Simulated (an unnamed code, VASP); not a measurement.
**Tl in VASP and in the unnamed code**

```
Tl
1.0
    -1.95957    1.95957    1.95957
     1.95957   -1.95957    1.95957
     1.95957    1.95957   -1.95957
Tl
1
Direct
  0.00000 0.00000 0.00000
```

Alike in both runs: functional r2SCAN; k mesh 12 × 12 × 12; occupations fermi-dirac, width 0.1 eV; no spin polarisation.

The unnamed code relaxed the structure, and its values are those at the end. VASP's run is a single point on that final structure, the one shown.

|  | VASP | unnamed code |
| --- | --- | --- |
| version | VASP 6.6.1 | unnamed code |
| potentials or method | VASP PAW PBE potentials, release 64 (Tl_d) | plane waves (500 eV) with PAW, scalar-relativistic |
| plane-wave cutoff (eV) | 520 | 500 |
| valence electrons in the cell | 13 | 13 |

```csv
,VASP,unnamed code,unnamed code less VASP
pressure (GPa),0.0,0.0,+0.03
```

VASP's potentials were made for PBE, not for r2SCAN.

Neither program's run includes spin-orbit coupling.

How long it took:

- unnamed code: 21 s of wall time on 1 thread of an Intel Xeon Platinum 8259CL (Skylake/Cascade Lake), started by `dft run input.yaml --threads 1 --pin off --max-ram 3584MiB --backend cpu --events-out ev --progress --plain --runs-dir out`.

Each time is that of a single run on a shared host, so it is rough. The unnamed code's time covers its whole relaxation, of 5 steps. The unnamed code was a development build.
